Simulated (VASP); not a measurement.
# PtSe2: relaxation of cell and atoms with b88 exchange, pbe correlation

The system is PtSe2.

```xyz
3
Lattice="3.7240 0.0000 0.0000 -1.8620 3.2251 0.0000 0.0000 0.0000 5.0620" Properties=species:S:1:pos:R:3 pbc="T T T"
Pt    0.0000    0.0000    0.0000
Se    1.8620    1.0750    3.7965
Se    0.0000    2.1501    1.2655
```

| Item | Value |
| --- | --- |
| Program | VASP 6.6.1 |
| Task | relaxation of cell and atoms |
| Functional | b88 exchange, pbe correlation |
| Potentials or basis | VASP PAW PBE potentials, release 64 (Pt, Se) |
| Cutoff | 500 eV |
| k mesh | 8 × 8 × 5 |
| Occupations | fermi-dirac, width 0.05 eV |
| Spin | no spin polarisation |
| Dipole correction | no |
| Second try | crashed |
| Further INCAR settings | ALGO = All; EDIFF = 1e-07; IBRION = 2; EDIFFG = -0.01; NSW = 60; ISIF = 3 |

| Property | Result |
| --- | --- |
| Relaxed volume | 30.21 Å³/atom |
| Relaxed cell | a = 3.751 Å, b = 3.751 Å, c = 7.437 Å, α = 90.00°, β = 90.00°, γ = 120.00° |
| Space group after relaxing (to 0.1 Å) | P-3m1 (No. 164) |
| Energy gained by relaxing | 41.6 meV/atom |
| Ionic steps | 52 |
| Pressure after relaxing | 0.0 GPa |
| Band gap on the k mesh | 1.21 eV (least direct gap 1.40 eV) |

Step by step:
```tsv
step	energy change (eV)	largest force (eV/Å)	pressure (GPa)	volume (Å³)
1	0.0000	0.6057	7.14	60.80
3	-0.0708	0.0948	-0.03	63.86
5	-0.0708	0.0694	0.22	63.73
7	-0.0739	0.0489	0.18	64.28
9	-0.0837	0.0582	0.21	66.76
11	-0.0879	0.2436	0.71	70.20
13	-0.0926	0.1697	0.19	71.36
15	-0.0990	0.0882	-1.47	76.00
17	-0.1054	0.1236	-1.37	77.73
19	-0.1201	0.1382	-0.22	85.20
21	-0.1205	0.0745	-0.06	83.84
23	-0.1206	0.0419	0.10	83.63
25	-0.1210	0.0315	-0.03	83.80
27	-0.1210	0.0111	0.04	83.79
29	-0.1211	0.0075	0.05	83.84
31	-0.1214	0.0058	-0.03	84.31
33	-0.1215	0.0017	-0.11	84.95
35	-0.1217	0.0097	-0.06	85.11
37	-0.1222	0.0533	0.17	85.76
39	-0.1222	0.0833	0.32	86.17
41	-0.1225	0.0845	0.32	86.48
43	-0.1233	0.0931	0.34	87.90
45	-0.1242	0.0650	0.13	90.30
47	-0.1244	0.0303	-0.05	90.67
49	-0.1246	0.0179	0.00	90.63
51	-0.1247	0.0119	0.02	90.60
52	-0.1247	0.0016	-0.02	90.63
```

Final structure:
```xyz
3
Lattice="3.7512 0.0000 0.0000 -1.8756 3.2486 0.0000 0.0000 0.0000 7.4374" Properties=species:S:1:pos:R:3 pbc="T T T"
Pt   -1.8756    3.2486    7.4374
Se    1.8756    1.0829    6.1332
Se    0.0000    2.1657    1.3042
```

Levels at points of the mesh, in eV from the valence-band top:
```tsv
k point	band 7	band 8	band 9	band 10	band 11	band 12	band 13	band 14	band 15
(0.00, 0.00, 0.00)	-2.87	-1.33	-0.42	-0.11	-0.11	2.83	2.83	4.38	5.43
(0.50, 0.00, 0.00)	-2.36	-2.33	-2.00	-1.90	-1.49	2.24	2.62	4.74	6.22
```

Wall time 14 min on 4 MPI ranks on Intel(R) Xeon(R) Platinum 8488C (Sapphire Rapids), on a shared host, peak memory 0.22 GiB a rank.

Caveat: the volume moved by over 15 % at a fixed basis, so the end points are rough; the PAW data sets were made with another functional, which shifts forces and pressure a little; spin-orbit coupling is left out, which moves the levels of the heavy elements. A k mesh can miss the band edges.
